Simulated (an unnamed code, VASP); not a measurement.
# One calculation of TiC, two programs

```xyz
2
Lattice="0.0000 2.1301 2.1301 2.1301 0.0000 2.1301 2.1301 2.1301 0.0000" Properties=species:S:1:pos:R:3 pbc="T T T"
Ti    0.0000    0.0000    0.0000
C     2.1301    2.1301    2.1301
```

Alike in both runs: functional LDA; k mesh 8 × 8 × 8; occupations gaussian, width 0.1 eV; no spin polarisation.

The unnamed code relaxed the structure, and its values are those at the end. VASP's run is a single point on that final structure, the one shown.

|  | VASP | unnamed code |
| --- | --- | --- |
| version | VASP 6.6.1 | unnamed code |
| potentials or method | VASP PAW LDA potentials, release 64 (Ti_sv, C), cutoff 520 eV | scalar-relativistic, plane waves, PAW |
| valence electrons in the cell | 16 | 16 |

VASP gave:

| Item | Value |
| --- | --- |
| gap on the k mesh at the Fermi level (eV) | none |
| pressure (GPa) | 0.8 |

Problem. Estimate the unnamed code's values.

Solution. gap on the k mesh at the Fermi level (eV): none; pressure (GPa): 0.1.

LDA's correlation is that of Perdew and Zunger in VASP and of Perdew and Wang (1992) in the unnamed code. A gap of «none» marks a metal or a gap that the smearing closes.

Cost of the runs:

|  | unnamed code | VASP |
| --- | --- | --- |
| wall time | 3 s | not given |
| run on | 4 threads | 1 core |
| processor | AMD EPYC 7571 | Intel Xeon Platinum 8259CL (Skylake/Cascade Lake) |
| launch command | `dft run input.yaml --threads 4 --pin off --max-ram 10240MiB --backend cpu --events-out ev --progress --plain --runs-dir out` | `mpirun -np 1 vasp_std > vasp.out` |

Each run was timed once on a shared host, so it is rough. The unnamed code's time covers its whole relaxation, of 4 steps. The unnamed code was a development build. These times show the scale of the cost.
